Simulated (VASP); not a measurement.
Here is a VASP 6.6.1 calculation.

INCAR

```
SYSTEM = MnS
  PREC = Accurate
  ENCUT = 520
  EDIFF = 1E-7
  ISMEAR = 1
  SIGMA = 0.1
  LREAL = .FALSE.
  LASPH = .TRUE.
  NELM = 60
  ALGO = Normal
  ISIF = 2
  LWAVE = .FALSE.
  LCHARG = .TRUE.
  LELF = .TRUE.
  LVHAR = .TRUE.
  NBANDS = 27
```

KPOINTS

```
Automatic mesh
0
G
  4 8 8
  0 0 0
```

Contents of POSCAR:

```
MnS
1.0
    0.0000000000      5.2090000000      5.2090000000
    2.6045000000      0.0000000000      2.6045000000
    2.6045000000      2.6045000000      0.0000000000
Mn S
2 2
Direct
    0.0000000000      0.0000000000      0.0000000000
    0.5000000000      0.0000000000      0.0000000000
    0.2500000000      0.5000000000      0.5000000000
    0.7500000000      0.5000000000      0.5000000000
```

Potentials or basis: VASP PAW LDA potentials, release 64 (Mn_pv, S).

The run is started by

```console
$ cat potpaw_LDA.64/Mn_pv/POTCAR potpaw_LDA.64/S/POTCAR > POTCAR
$ mpirun -np 1 vasp_std > vasp.out
```

(1) Predict the band gap on the k mesh.

(2) What does it give for the pressure?

Answers

(1) zero (bands 19 and 20 overlap by 0.42 eV).

(2) -30.6 GPa.

Caveat: the cell stands under tension; the run has no spin polarisation; semilocal functionals often make such compounds metallic where correlation or magnetic order opens a gap, which also shifts bond lengths.

The LDA single point behind this (4 atoms in its input) took 58 s of wall time on one MPI rank of Intel Xeon Platinum 8488C (Sapphire Rapids). The host was shared with other jobs, which can slow a run.
